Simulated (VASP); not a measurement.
# HfO2 in VASP: notebook

Runs on HfO2. Level: PBE+D3(BJ). Tasks: single point.

Program: VASP 6.6.1. These are calculated values, not measurements. Logs are shortened: lines on timing, memory, paths and dates and some standing lists are left out, and cuts for length are marked.

## 1. The cell of the first run

The cell holds a slab with vacuum, 24 atoms: a = 5.126 Å, b = 5.202 Å, c = 27.747 Å, α = 90.00°, β = 90.00°, γ = 90.00°.

## 2. Single point, PBE+D3(BJ)

The input, INCAR:

```
SYSTEM = HfO2
ALGO = Normal ; AMIX = 0.1
AMIX_MAG = 0.4 ; BMIX = 1E-4
BMIX_MAG = 1E-4 ; DIPOL = 0.5 0.5 0.466
EDIFF = 1E-6 ; ENCUT = 640
GGA = PE ; GGA_COMPAT = .False.
IDIPOL = 3 ; ISIF = 2
ISMEAR = 0 ; IVDW = 12
KPAR = 2 ; LASPH = .True.
LCHARG = .False. ; LDIPOL = .True.
LREAL = .False. ; LWAVE = .False.
NBANDS = 106 ; NELM = 300
NELMDL = -8 ; PREC = Accurate
SIGMA = 0.05
```

The input, KPOINTS:

```
k-points
0
Gamma
  3 3 1
  0 0 0
```

The input, POSCAR:

```
HfO2
1.0
    5.1260959510      0.0000000000      0.0000000000
    0.0000000000      5.2021810339      0.0000000000
    0.0000000000      0.0000000000     27.7472087125
O Hf
16 8
Direct
    0.6347922139      0.2419181659      0.2883172892
    0.5361300045      0.7580818341      0.2961752936
    0.1832406025      0.3358219387      0.3220681420
    0.0731427251      0.8358219387      0.3567191777
    0.7202533231      0.2580818341      0.3826120262
    0.6215911137      0.7419181659      0.3904700305
    0.2687017117      0.1641780613      0.4163628789
    0.1586038343      0.6641780613      0.4510139147
    0.8006231214      0.2382914953      0.4760520619
    0.7081974827      0.7537488425      0.4873463514
    0.3456849067      0.3264242875      0.5090516435
    0.2483326674      0.8269829093      0.5488171572
    0.8683838193      0.2701815601      0.5685128521
    0.7974518954      0.7543015611      0.5871371465
    0.4049391030      0.2003691630      0.6019859774
    0.3386302104      0.6951654932      0.6490826341
    0.8445046138      0.5424419743      0.3315124605
    0.4118787139      0.0424419743      0.3472748593
    0.9299657230      0.9575580257      0.4258071973
    0.4973398231      0.4575580257      0.4415695962
    0.0200666251      0.5447730218      0.5213195829
    0.5799757698      0.0449460312      0.5357373396
    0.1094047823      0.9651060277      0.6198348395
    0.6468923118      0.4532750696      0.6287106809
```

Potentials or basis: VASP PAW PBE potentials, release 64 (O, Hf_pv).

Launch:

```
> cat potpaw_PBE.64/O/POTCAR potpaw_PBE.64/Hf_pv/POTCAR > POTCAR
> mpirun -np 4 vasp_std > vasp.out
```

OUTCAR:

```text
SYSTEM = HfO2
   AMIX = 0.1
   AMIX_MAG = 0.4
   EDIFF = 1E-6
   ENCUT = 640
   GGA = PE
   ISIF = 2
   ISMEAR = 0
   IVDW = 12
   LASPH = .True.
   LREAL = .False.
   NELM = 300
   NELMDL = -8
   PREC = Accurate
 IVDW          = 12

 ion  position               nearest neighbor table
   1  0.635  0.242  0.288-  17 2.24  18 2.25
   2  0.536  0.758  0.296-  18 2.15  17 2.17
   3  0.183  0.336  0.322-  18 2.05  17 2.06
   4  0.073  0.836  0.357-  17 2.05  18 2.06  19 2.15
   5  0.720  0.258  0.383-  17 2.15  18 2.17  19 2.24  20 2.25
   6  0.622  0.742  0.390-  20 2.15  19 2.17  18 2.24  17 2.25
   7  0.269  0.164  0.416-  20 2.05  19 2.06  18 2.15
   8  0.159  0.664  0.451-  19 2.05  20 2.06  21 2.17
   9  0.801  0.238  0.476-  19 2.13  20 2.15  22 2.24  21 2.32
  10  0.708  0.754  0.487-  22 2.13  21 2.15  20 2.27  19 2.31
  11  0.346  0.326  0.509-  22 2.03  21 2.05  20 2.14
  12  0.248  0.827  0.549-  21 2.03  22 2.08  23 2.22
  13  0.868  0.270  0.569-  21 2.09  22 2.09  24 2.23  23 2.46
  14  0.797  0.754  0.587-  24 2.09  23 2.14  22 2.36  21 2.41
  15  0.405  0.200  0.602-  24 1.95  23 2.01  22 2.20
  16  0.339  0.695  0.649-  23 2.00  24 2.10
  17  0.845  0.542  0.332-   4 2.05   3 2.06   5 2.15   2 2.17   1 2.24   6 2.25  19 3.42  18 3.45
                            18 3.45  20 3.56
  18  0.412  0.042  0.347-   3 2.05   4 2.06   2 2.15   7 2.15   5 2.17   6 2.24   1 2.25  19 3.32
                            20 3.42  17 3.45  17 3.45  19 3.46
  19  0.930  0.958  0.426-   8 2.05   7 2.06   9 2.13   4 2.15   6 2.17   5 2.24  10 2.31  18 3.32
                            17 3.42  21 3.44  20 3.45  20 3.45  18 3.46  22 3.57
  20  0.497  0.458  0.442-   7 2.05   8 2.06  11 2.14   6 2.15   9 2.15   5 2.25  10 2.27  21 3.33
                            22 3.41  18 3.42  19 3.45  19 3.45  21 3.50  17 3.56
  21  0.020  0.545  0.521-  12 2.03  11 2.05  13 2.09  10 2.15   8 2.17   9 2.32  14 2.41  20 3.33
                            19 3.44  22 3.47  22 3.47  20 3.50  23 3.53  24 3.57
  22  0.580  0.045  0.536-  11 2.03  12 2.08  13 2.09  10 2.13  15 2.20   9 2.24  14 2.36  24 3.36
                            23 3.38  20 3.41  21 3.47  21 3.47  19 3.57  23 3.60
  23  0.109  0.965  0.620-  16 2.00  15 2.01  14 2.14  12 2.22  13 2.46  22 3.38  24 3.48  21 3.53
                            24 3.57  22 3.60  24 3.76  24 3.84
  24  0.647  0.453  0.629-  15 1.95  14 2.09  16 2.10  13 2.23  22 3.36  23 3.48  21 3.57  23 3.57
                            23 3.76  23 3.84

  LATTYP: Found a simple orthorhombic cell.
 ALAT       =     5.1260959510
 B/A-ratio  =     1.0148426958
 C/A-ratio  =     5.4129319813

  Lattice vectors:

 A1 = (   5.1260959510,   0.0000000000,   0.0000000000)
 A2 = (   0.0000000000,   5.2021810339,   0.0000000000)
 A3 = (   0.0000000000,   0.0000000000,  27.7472087125)

Analysis of symmetry for initial positions (statically):
=====================================================================
 Subroutine PRICEL returns:
 Original cell was already a primitive cell.

 Routine SETGRP: Setting up the symmetry group for a
 simple orthorhombic supercell.

 Subroutine GETGRP returns: Found  1 space group operations
 (whereof  1 operations were pure point group operations)
 out of a pool of  8 trial point group operations.

The static configuration has the point symmetry C_1 .

Analysis of symmetry for dynamics (positions and initial velocities):
=====================================================================
 Subroutine PRICEL returns:
 Original cell was already a primitive cell.

 Routine SETGRP: Setting up the symmetry group for a
 simple orthorhombic supercell.

 Subroutine GETGRP returns: Found  1 space group operations
 (whereof  1 operations were pure point group operations)
 out of a pool of  8 trial point group operations.

The dynamic configuration has the point symmetry C_1 .

 Subroutine INISYM returns: Found  1 space group operations
 (whereof  1 operations are pure point group operations),
 and found     1 'primitive' translations

[... 41 lines left out ...]
 non-spin polarized calculation
 Gauss-broadening in eV      SIGMA  =   0.05
  energy-cutoff  :      640.00
  volume of cell :      739.93
 maximum number of plane-waves:     27259
 NGX is ok and might be reduce to    42

 dipolmoment           0.000000      0.000000      0.319100 electrons x Angstroem

 number of electron     176.0000000 magnetization

 dipolmoment           0.000000      0.000000     -0.586251 electrons x Angstroem

 Free energy of the ion-electron system (eV)
  ---------------------------------------------------
  ext. energy  EPLUGINS =         0.00000000
  ---------------------------------------------------
  free energy    TOTEN  =      -231.17512980 eV

  energy without entropy =     -231.15907685  energy(sigma->0) =     -231.16710332

 E-fermi :  -2.0736     XC(G=0):  -4.9920

 val. band max:       -2.0892752361   @ k =   0.0000   0.0000   0.0000
 cond. band min:      -2.0621946578   @ k =   0.3333   0.3333   0.0000
 fundamental gap:      0.0270805783
 Fermi energy:        -2.0735979424

 k-point     1 :       0.0000    0.0000    0.0000
  band No.  band energies     occupation
      1     -34.7472      2.00000
      2     -34.5615      2.00000
      3     -34.4781      2.00000
      4     -34.4008      2.00000
      5     -34.3118      2.00000
      6     -34.1580      2.00000
[... 92 lines left out ...]
     99       1.3606      0.00000
    100       1.6282      0.00000

 k-point     2 :       0.3333    0.0000    0.0000
  band No.  band energies     occupation
      1     -34.7102      2.00000
      2     -34.5586      2.00000
      3     -34.5087      2.00000
      4     -34.4175      2.00000
      5     -34.2805      2.00000
      6     -34.1919      2.00000
[... 298 lines left out ...]
     99       1.3522      0.00000
    100       1.5293      0.00000

 k-point     5 :       0.3333   -0.3333    0.0000
  band No.  band energies     occupation
      1     -34.7553      2.00000
      2     -34.5594      2.00000
      3     -34.4647      2.00000
      4     -34.4156      2.00000
      5     -34.2867      2.00000
      6     -34.1871      2.00000
[... 92 lines left out ...]
     99       1.5116      0.00000
    100       1.5587      0.00000
 [bands above 100 left out]

------------------------ aborting loop because EDIFF is reached ----------------------------------------

 vacuum level on the upper side and lower side of the slab       (xc-potential included)        -1.963         1.936

 Edisp (eV)   -4.11794

 E8    (eV) :    -1.8421

  FORCE on cell =-STRESS in cart. coord.  units (eV):
  Direction    XX          YY          ZZ          XY          YZ          ZX
  --------------------------------------------------------------------------------------
  -------------------------------------------------------------------------------------
  Total     -15.03412   -15.62198    -9.72865     8.26217    -0.06352    -0.26551
  in kB     -32.55345   -33.82635   -21.06550    17.89011    -0.13755    -0.57491
  external pressure =      -29.15 kB  Pullay stress =        0.00 kB

 VOLUME and BASIS-vectors are now :
 -----------------------------------------------------------------------------
  energy-cutoff  :      640.00
  volume of cell :      739.93
      direct lattice vectors                 reciprocal lattice vectors
     5.126095951  0.000000000  0.000000000     0.195080234  0.000000000  0.000000000
     0.000000000  5.202181034  0.000000000     0.000000000  0.192227067  0.000000000
     0.000000000  0.000000000 27.747208713     0.000000000  0.000000000  0.036039661

 POSITION                                       TOTAL-FORCE (eV/Angst)
 -----------------------------------------------------------------------------------
      3.25401      1.25850      8.00000        -0.201834      0.281399      1.592282
      2.74825      3.94368      8.21804         1.527942      0.229570      1.103851
      0.93931      1.74701      8.93649        -0.710541      0.231181      0.182530
      0.37494      4.34810      9.89796        -0.323240      0.030371      0.392519
      3.69209      1.34259     10.61642         0.187148      0.432317      0.839678
      3.18634      3.85959     10.83445         0.262420     -0.290852      1.364462
[... 16 lines left out ...]
      0.56082      5.02066     17.19869         1.039776     -1.390258     -1.551059
      3.31603      2.35802     17.44497        -1.019407      1.224365     -1.476917
 -----------------------------------------------------------------------------------
    total drift:                                0.002574      0.000208     -0.000752

  FREE ENERGIE OF THE ION-ELECTRON SYSTEM (eV)
  ---------------------------------------------------
  free  energy   TOTEN  =      -235.2930671046 eV

  energy  without entropy=     -235.2770141517  energy(sigma->0) =     -235.28504063

 vacuum level on the upper side and lower side of the slab         2.142         6.096
```

Wall time 48 min (4 MPI ranks of Intel Xeon Platinum 8488C (Sapphire Rapids), shared host); peak memory 0.67 GiB.

What came out:

```yaml
Free_energy: -235.2931 eV
Largest_force: 3.158 eV/Å
Band_gap_on_the_k_mesh: zero (bands 88 and 89 overlap by 0.04 eV)
Dispersion_energy_per_atom: -0.172 eV
```

Forces on the atoms (eV/Å):
```
O   -0.202  0.281  1.592
O    1.528  0.230  1.104
O   -0.711  0.231  0.183
O   -0.323  0.030  0.393
O    0.187  0.432  0.840
O    0.262 -0.291  1.364
O   -0.107  0.220  0.881
O   -0.183 -0.111  1.145
O   -0.069  0.145  1.020
O    0.039  0.167  0.950
O   -0.071 -0.252  0.809
O   -0.157  0.393  0.860
O   -0.039 -0.170  1.792
O    0.113 -0.144  0.831
O    0.064  0.074  0.962
O    0.019  0.073 -0.168
Hf  -1.179 -1.384 -1.081
Hf   0.433  0.399 -3.103
Hf   0.231  0.181 -1.836
Hf   0.021 -0.403 -1.885
Hf   0.173 -0.002 -1.911
Hf  -0.051  0.066 -1.713
Hf   1.040 -1.390 -1.551
Hf  -1.019  1.224 -1.477
```

Caveat: the k points lie up to 0.41 Å⁻¹ apart; spin-orbit coupling is left out, which moves the levels of the heavy elements.

## 3. Single point, PBE+D3(BJ)

This run uses another cell than the first one.

The input, INCAR:

```
PREC = Accurate ; ENCUT = 520
EDIFF = 1E-6 ; ISMEAR = 0
SIGMA = 0.05 ; LREAL = False
LASPH = True ; NELM = 120
ALGO = Normal ; ISIF = 2
LWAVE = False ; LCHARG = False
LDIPOL = True ; IDIPOL = 3
DIPOL = 0.5 0.5 0.459 ; GGA = PE
IVDW = 12 ; NBANDS = 106
GGA_COMPAT = False ; NELMDL = -8
```

The input, KPOINTS:

```
regular mesh
0
Gamma
  3 3 1
```

The input, POSCAR:

```
HfO2
1.0
    5.1260959495      0.0000000000      0.0000000000
    0.0000000000      5.2021810315      0.0000000000
    0.0000000000      0.0000000000     28.1654087261
O Hf
16 8
Direct
    0.6347922141      0.2419181661      0.2840363539
    0.5361300051      0.7580818339      0.2917776823
    0.1832406017      0.3358219371      0.3172860735
    0.0731427271      0.8358219371      0.3514226113
    0.7202533237      0.2580818339      0.3769310025
    0.6215911147      0.7419181661      0.3846723310
    0.2687017113      0.1641780629      0.4101807222
    0.1586038367      0.6641780629      0.4443172600
    0.8023191264      0.2390583458      0.4695456786
    0.7088166911      0.7531210201      0.4797641595
    0.3458666599      0.3255028716      0.5009455090
    0.2487903887      0.8264400328      0.5409743637
    0.8751185140      0.2583022618      0.5612983758
    0.7998495879      0.7423294712      0.5761371893
    0.4043982336      0.2104527744      0.5903134443
    0.3528369135      0.7069374066      0.6376334565
    0.8445046143      0.5424419733      0.3265901630
    0.4118787145      0.0424419733      0.3421185218
    0.9299657239      0.9575580267      0.4194848116
    0.4973398241      0.4575580267      0.4350131705
    0.0187059886      0.5413645950      0.5137632746
    0.5814058771      0.0449116818      0.5274328350
    0.1117110805      0.9709381819      0.6086855356
    0.6445510409      0.4579291580      0.6197810679
```

Potentials or basis: VASP PAW PBE potentials, release 64 (O, Hf_pv).

Launch:

```
> cat potpaw_PBE.64/O/POTCAR potpaw_PBE.64/Hf_pv/POTCAR > POTCAR
> mpirun -np 1 vasp_std > vasp.out
```

Wall time 46 min (1 thread of Oxide Virtual Turin-like, shared host); peak memory 0.78 GiB.

The run converged. Its results:

| Quantity | Value |
| --- | --- |
| Free energy | -235.2285 eV |
| Largest force | 3.182 eV/Å |
| Band gap on the k mesh | zero (bands 88 and 89 overlap by 0.04 eV) |
| Dispersion energy per atom | -0.172 eV |

Forces in eV/Å, atoms in the order of the input:
```
O   -0.199  0.284  1.598
O    1.529  0.229  1.105
O   -0.713  0.232  0.190
O   -0.330  0.038  0.424
O    0.204  0.416  0.922
O    0.266 -0.273  1.344
O   -0.110  0.205  0.868
O   -0.171 -0.114  1.192
O   -0.078  0.131  0.964
O    0.024  0.183  0.928
O   -0.062 -0.254  0.819
O   -0.090  0.325  0.595
O    0.059 -0.070  1.392
O    0.146  0.039  1.069
O   -0.062  0.018  1.479
O   -0.174  0.012  0.110
Hf  -1.181 -1.381 -1.104
Hf   0.430  0.394 -3.128
Hf   0.265  0.119 -1.865
Hf  -0.016 -0.328 -1.945
Hf   0.179 -0.005 -1.862
Hf   0.004  0.000 -1.765
Hf   0.905 -1.323 -1.601
Hf  -0.824  1.124 -1.731
```

Levels at points of the mesh, in eV from the Fermi level:
```
           k point  band 86  band 87  band 88  band 89  band 90  band 91
(0.00, 0.00, 0.00)    -0.55    -0.36    -0.02     0.45     0.81     1.55
```

Caveat: the k points lie up to 0.41 Å⁻¹ apart; spin-orbit coupling is left out, which moves the levels of the heavy elements.

## 4. Single point, PBE+D3(BJ)

This run uses another cell than the first one.

The input, INCAR:

```
SYSTEM = HfO2
PREC     = Accurate       ! precision mode
ENCUT    = 520            ! plane-wave cutoff, eV
EDIFF    = 1E-6           ! SCF threshold, eV
ISMEAR   = 0              ! smearing method
SIGMA    = 0.05           ! smearing width, eV
LREAL    = .FALSE.        ! projectors in reciprocal space
LASPH    = .TRUE.         ! aspherical terms in the spheres
NELM     = 120            ! most SCF steps
ALGO     = Normal         ! electronic algorithm
ISIF     = 2              ! what is computed and relaxed
LWAVE    = .FALSE.        ! write WAVECAR
LCHARG   = .FALSE.        ! write CHGCAR
LDIPOL   = .TRUE.       
IDIPOL   = 3            
DIPOL    = 0.5 0.5 0.445
GGA      = PE             ! functional
IVDW     = 12             ! dispersion correction
NBANDS   = 106            ! bands
GGA_COMPAT= .FALSE.      
NELMDL   = -8
```

The input, KPOINTS:

```
regular mesh
0
G
  3 3 1
  0 0 0
```

The input, POSCAR:

```
HfO2
1.0
    5.1260959497      0.0000000000      0.0000000000
    0.0000000000      5.2021810367      0.0000000000
    0.0000000000      0.0000000000     29.0269087171
O Hf
16 8
Direct
    0.6347922140      0.2419181659      0.2756063375
    0.5361300047      0.7580818341      0.2831179084
    0.1832406024      0.3358219386      0.3078692271
    0.0731427257      0.8358219386      0.3409926139
    0.7202533234      0.2580818341      0.3657439326
    0.6215911141      0.7419181659      0.3732555036
    0.2687017118      0.1641780614      0.3980068223
    0.1586038351      0.6641780614      0.4311302091
    0.8043877277      0.2427922979      0.4565585586
    0.7076957642      0.7587773435      0.4657177905
    0.3508955796      0.3328594015      0.4885341387
    0.2455468103      0.8328287516      0.5227431700
    0.8790611700      0.2690905718      0.5459962896
    0.7904230457      0.7551805875      0.5584620611
    0.4203240377      0.1785475089      0.5789024173
    0.3273944847      0.6749685730      0.6155542949
    0.8445046142      0.5424419734      0.3168971770
    0.4118787138      0.0424419734      0.3319646640
    0.9299657236      0.9575580266      0.4070347722
    0.4973398232      0.4575580266      0.4221022592
    0.0165816326      0.5411996271      0.4970774186
    0.5862705864      0.0483804767      0.5123682473
    0.1169343622      0.9467282295      0.5884214879
    0.6414068223      0.4720082905      0.6011460293
```

Launch:

```
> cat potpaw_PBE.64/O/POTCAR potpaw_PBE.64/Hf_pv/POTCAR > POTCAR
> mpirun -np 1 vasp_std > vasp.out
```

Wall time 51 min (1 thread of Oxide Virtual Turin-like, shared host); peak memory 0.8 GiB.

Results (log left out):

| Property | Result |
| --- | --- |
| Free energy | -235.6787 eV |
| Largest force | 3.613 eV/Å |
| Band gap on the k mesh | zero (bands 88 and 89 overlap by 0.03 eV) |
| Dispersion energy per atom | -0.172 eV |

Forces on the atoms (eV/Å):
```
O   -0.167  0.308  1.707
O    1.551  0.249  1.210
O   -0.755  0.213  0.302
O   -0.366  0.097  0.647
O    0.214  0.373  1.225
O    0.256 -0.372  1.574
O   -0.081  0.323  1.212
O   -0.123 -0.255  1.012
O   -0.044  0.093  0.648
O    0.031  0.120  0.609
O   -0.045 -0.180  0.452
O   -0.147  0.239  0.718
O   -0.132 -0.056  1.064
O    0.069 -0.333  0.689
O    0.445  0.581  0.664
O    0.057 -0.135  0.569
Hf  -1.169 -1.496 -1.399
Hf   0.431  0.472 -3.556
Hf   0.187  0.208 -2.103
Hf  -0.035 -0.256 -1.874
Hf   0.100 -0.070 -1.246
Hf   0.011  0.141 -1.070
Hf   0.188  0.198 -1.221
Hf  -0.478 -0.463 -1.834
```

Levels at points of the mesh, in eV from the Fermi level:
| k point | band 84 | band 85 | band 86 | band 87 | band 88 | band 89 | band 90 | band 91 | band 92 | band 93 |
| --- | --- | --- | --- | --- | --- | --- | --- | --- | --- | --- |
| (0.00, 0.00, 0.00) | -1.00 | -0.71 | -0.56 | -0.40 | -0.02 | 0.44 | 0.87 | 1.50 | 1.93 | 2.07 |

Caveat: the k points lie up to 0.41 Å⁻¹ apart; spin-orbit coupling is left out, which moves the levels of the heavy elements.

## 5. Overview

| cell | cutoff (eV) | second try | gap on the mesh (eV) | largest force (eV/Å) |
| --- | --- | --- | --- | --- |
| a = 5.126, b = 5.202, c = 27.747 Å, 24 atoms, atomic positions A | 640 | not_converged | none | 3.16 |
| a = 5.126, b = 5.202, c = 28.165 Å, 24 atoms, atomic positions B | 520 | - | none | 3.18 |
| a = 5.126, b = 5.202, c = 29.027 Å, 24 atoms, atomic positions C | 520 | - | none | 3.61 |

Alike in all rows: task single point; level PBE+D3(BJ); potentials or basis VASP PAW PBE potentials, release 64 (O, Hf_pv); no spin polarisation; k mesh 3 × 3 × 1; smearing gaussian 0.05 eV.

Caveats: all runs use coarse meshes; spin-orbit coupling is left out, which moves the levels of the heavy elements.

Absolute energies hang on the potentials; compare differences alone.

The gap in the log of VASP goes by the Fermi energy; the results here count the filled bands.